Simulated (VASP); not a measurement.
H, 8 atoms in the cell. The typed cell holds 8 atoms: a = 3.808 Å, b = 3.804 Å, c = 3.802 Å, α = 89.87°, β = 89.95°, γ = 90.04°. 

- Program: VASP 6.6.1
- Task: single point
- Functional: r2SCAN
- Potentials or basis: VASP PAW PBE potentials, release 64 (H)
- Cutoff: 550 eV
- k mesh: 5 × 5 × 5
- Occupations: fermi-dirac, width 0.1 eV
- Spin: collinear spin
- Starting moments: [-0.25, 0.18, 0.22, -0.19, 0.28, -0.28, 0.0, -0.03] μB
- Dipole correction: no
- Further INCAR settings: ALGO = Normal; EDIFF = 1e-06; NBANDS = 18

Potentials or basis: VASP PAW PBE potentials, release 64 (H).

Launch:

```sh
$ cat potpaw_PBE.64/H/POTCAR > POTCAR
$ cp INCAR.step1 INCAR
$ mpirun -np 1 vasp_std > vasp.out
$ cp INCAR.step2 INCAR
$ mpirun -np 1 vasp_std > vasp.out
```

Hardware: 1 thread of AMD EPYC 9R45 96-Core Processor (Zen 5) (shared host).

Question: How long does it take, and how much memory?

Answer: Run time: 3.3 min on 1 thread of AMD EPYC 9R45 96-Core Processor (Zen 5), on a shared host, peak memory 0.21 GiB. Counts: k points 63.
